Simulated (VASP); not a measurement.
A run of VASP 6.6.1 is set up as follows.

File INCAR:

```
PREC = Accurate ; ENCUT = 600
EDIFF = 1E-6 ; ISMEAR = 0
SIGMA = 0.02 ; LREAL = False
LASPH = True ; NELM = 120
ALGO = Normal ; ISIF = 2
LWAVE = False ; LCHARG = False
GGA = CA ; NBANDS = 16
GGA_COMPAT = False
```

Contents of KPOINTS:

```
Automatic mesh
0
Gamma
  9 9 6
```

Contents of POSCAR:

```
AlN
1.0
    3.0886169135      0.0000000000      0.0000000000
   -1.5443084567      2.6748207096      0.0000000000
    0.0000000000      0.0000000000      4.9431887025
Al N
2 2
Direct
    0.6666666667      0.3333333333      0.4990092645
    0.3333333333      0.6666666667      0.9990092645
    0.6666666667      0.3333333333      0.8809907355
    0.3333333333      0.6666666667      0.3809907355
```

Potentials or basis: VASP PAW LDA potentials, release 64 (Al, N).

The run is started by

```sh
$ cat potpaw_LDA.64/Al/POTCAR potpaw_LDA.64/N/POTCAR > POTCAR
$ mpirun -np 1 vasp_std > vasp.out
```

(1) Estimate the pressure.

(2) What does it give for the band gap on the k mesh?

Results:

(1) 0.5 GPa.

(2) 4.42 eV.

Run time: the LDA single point behind this (4 atoms in its input) took 39 s on one MPI rank of Intel Xeon (Emerald Rapids). The host was shared with other jobs, which can slow a run.
